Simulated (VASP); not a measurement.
# BeSeO4 (P1) in VASP: a series of runs, part 2 of 2

VASP 6.6.1. The steps go on from the part before.

## 3. Single point, PBE

INCAR

```
PREC = Accurate ; ENCUT = 520
EDIFF = 1E-7 ; ISMEAR = 0
SIGMA = 0.02 ; LREAL = False
LASPH = True ; NELM = 80
ALGO = Normal ; ISIF = 2
LWAVE = False ; LCHARG = False
GGA = PE ; NBANDS = 44
```

KPOINTS

```
Automatic mesh
0
Gamma
  6 6 4
```

POSCAR

```
BeSeO4
1.0
    4.8514349229     -0.0000404002     -0.0000849296
   -2.3490133574      4.2469849006     -0.0009400788
   -0.1938861201     -0.3714858432      8.1157922858
Be Se O
2 2 8
Direct
    0.6291804978      0.2947334479      0.0776172481
    0.3717517603      0.7116927906      0.5788238412
    0.7042244706      0.3726735287      0.4531652687
    0.2917158992      0.6241753050      0.9503706794
    0.7423171362      0.2599265596      0.2642018751
    0.3196600515      0.9715858863      0.0018072571
    0.5235001471      0.5667087503      0.0829050332
    0.9148770030      0.3526299811      0.9544949346
    0.0354471007      0.6883040950      0.5230704120
    0.4220388825      0.4733567495      0.4498010894
    0.6384389279      0.0852867006      0.5787536882
    0.4068481230      0.5989262056      0.7627526731
```

Potentials or basis: VASP PAW PBE potentials, release 64 (Be, Se, O).

Run with:

```
cat potpaw_PBE.64/Be/POTCAR potpaw_PBE.64/Se/POTCAR potpaw_PBE.64/O/POTCAR > POTCAR
mpirun -np 1 vasp_std > vasp.out
```

OUTCAR:

```text
PREC = Accurate
   ENCUT = 520
   EDIFF = 1E-7
   ISMEAR = 0
   LREAL = False
   LASPH = True
   NELM = 80
   ISIF = 2
   GGA = PE

 ion  position               nearest neighbor table
   1  0.629  0.295  0.078-   7 1.63   5 1.64   8 1.65   6 1.65
   2  0.372  0.712  0.579-   9 1.63  12 1.64  11 1.64  10 1.65
   3  0.704  0.373  0.453-   5 1.66  11 1.66  10 1.66   9 1.67
   4  0.292  0.624  0.950-  12 1.66   8 1.66   7 1.66   6 1.66
   5  0.742  0.260  0.264-   1 1.64   3 1.66
   6  0.320  0.972  0.002-   1 1.65   4 1.66
   7  0.524  0.567  0.083-   1 1.63   4 1.66
   8  0.915  0.353  0.954-   1 1.65   4 1.66
   9  0.035  0.688  0.523-   2 1.63   3 1.67
  10  0.422  0.473  0.450-   2 1.65   3 1.66
  11  0.638  0.085  0.579-   2 1.64   3 1.66
  12  0.407  0.599  0.763-   2 1.64   4 1.66

  LATTYP: Found a triclinic cell.
 ALAT       =     4.8533231278
 B/A-ratio  =     2.3655647530
 C/A-ratio  =     0.9996109462
 COS(alpha) =     0.0035439530
 COS(beta)  =     0.4840083063
 COS(gamma) =     0.6206600809

  Lattice vectors:

 A1 = (   2.3490133574,  -4.2469849006,   0.0009400788)
 A2 = (   0.0404779120,  -8.1224435578,  -8.1138271986)
 A3 = (   4.8514349229,  -0.0000404002,  -0.0000849296)

Analysis of symmetry for initial positions (statically):
=====================================================================
 Subroutine PRICEL returns:
 Original cell was already a primitive cell.

 Routine SETGRP: Setting up the symmetry group for a
 triclinic supercell.

 Subroutine GETGRP returns: Found  1 space group operations
 (whereof  1 operations were pure point group operations)
 out of a pool of  2 trial point group operations.

The static configuration has the point symmetry C_1 .

Analysis of symmetry for dynamics (positions and initial velocities):
[... 156 lines left out ...]
   GGA     = PE    functional components
   LHFCALC =     F    Hartree Fock is set to
   AEXX    =    0.0000 exact exchange contribution
   IVDW    =     0    specifies the selected vdW correction
   LEPSILON=     F    determine dielectric tensor
   LRPA    =     F    only Hartree local field effects (RPA)
 non-spin polarized calculation
 Gauss-broadening in eV      SIGMA  =   0.02
  energy-cutoff  :      520.00
  volume of cell :      167.21
 maximum number of plane-waves:      4528
   NGX = 19   NGY = 19   NGZ = 31

 number of electron      64.0000007 magnetization

 Free energy of the ion-electron system (eV)
  ---------------------------------------------------
  ext. energy  EPLUGINS =         0.00000000
  ---------------------------------------------------
  free energy    TOTEN  =       -69.73668147 eV

  energy without entropy =      -69.73668147  energy(sigma->0) =      -69.73668147

 E-fermi :  -0.8405     XC(G=0):  -8.5035

 val. band max:       -0.9648252808   @ k =   0.5000   0.5000   0.0000
 cond. band min:       2.9465012972   @ k =   0.0000   0.0000   0.0000
 fundamental gap:      3.9113265780
 Fermi energy:        -0.8405448973

 k-point     1 :       0.0000    0.0000    0.0000
  band No.  band energies     occupation
      1     -21.9777      2.00000
      2     -21.8114      2.00000
      3     -18.7411      2.00000
      4     -18.4645      2.00000
      5     -18.4297      2.00000
      6     -18.4060      2.00000
[... 1117 lines left out ...]
     43      10.1958      0.00000
     44      10.7215      0.00000

 [... further k-points ...]

------------------------ aborting loop because EDIFF is reached ----------------------------------------

  FORCE on cell =-STRESS in cart. coord.  units (eV):
  Direction    XX          YY          ZZ          XY          YZ          ZX
  --------------------------------------------------------------------------------------
  -------------------------------------------------------------------------------------
  Total        1.0484389      1.0272194      1.0330149     -0.0285712      0.0295687      0.0074301
  in kB       10.0456635      9.8423484      9.8978780     -0.2737558      0.2833134      0.0711919
  external PRESSURE =       9.9286300 kB  Pullay stress =       0.0000000 kB

 VOLUME and BASIS-vectors are now :
 -----------------------------------------------------------------------------
  energy-cutoff  :      520.00
  volume of cell :      167.21
      direct lattice vectors                 reciprocal lattice vectors
     4.851434923 -0.000040400 -0.000084930     0.206125710  0.114010667  0.010142973
    -2.349013357  4.246984901 -0.000940079     0.000002150  0.235464737  0.010778028
    -0.193886120 -0.371485843  8.115792286     0.000002157  0.000028468  0.123217914

 POSITION                                       TOTAL-FORCE (eV/Angst)
 -----------------------------------------------------------------------------------
      2.34505      1.22287      0.62959         0.006772     -0.004541     -0.001506
      0.01953      2.80751      4.69691         0.001973      0.002925      0.006015
      2.45322      1.41437      3.67739         0.002779     -0.013980     -0.001678
     -0.23522      2.29780      7.71240         0.000198     -0.002136     -0.004738
      2.93951      1.00573      2.14390         0.067341     -0.056048     -0.237847
     -0.73181      4.12563      0.01373        -0.101128      0.225217      0.066296
      1.19245      2.37598      0.67226         0.189910     -0.046618      0.159991
      3.42507      1.14300      7.74607        -0.187090     -0.169932      0.016886
     -1.54628      2.72890      4.24448         0.133198      0.195749      0.088117
      0.84836      1.84323      3.65001        -0.250676      0.070920     -0.002773
      2.78479      0.14719      4.69691         0.045429     -0.195399      0.148631
      0.41902      2.26026      6.18974         0.091294     -0.006159     -0.237394
 -----------------------------------------------------------------------------------
    total drift:                               -0.000225     -0.000624      0.000084

  FREE ENERGIE OF THE ION-ELECTRON SYSTEM (eV)
  ---------------------------------------------------
  free  energy   TOTEN  =       -69.7366814705 eV

  energy  without entropy=      -69.7366814705  energy(sigma->0) =      -69.73668147
```

It took 12 min on 1 thread of Intel Xeon 8259CL, shared host; peak memory 0.55 GiB.

What came out:

| Property | Result |
| --- | --- |
| Free energy | -69.7367 eV |
| Pressure | 1.0 GPa |
| Largest force | 0.261 eV/Å |
| Band gap on the k mesh | 3.91 eV (least direct gap 4.01 eV) |

Forces on the atoms (eV/Å):
```
Be   0.007 -0.005 -0.002
Be   0.002  0.003  0.006
Se   0.003 -0.014 -0.002
Se   0.000 -0.002 -0.005
O    0.067 -0.056 -0.238
O   -0.101  0.225  0.066
O    0.190 -0.047  0.160
O   -0.187 -0.170  0.017
O    0.133  0.196  0.088
O   -0.251  0.071 -0.003
O    0.045 -0.195  0.149
O    0.091 -0.006 -0.237
```
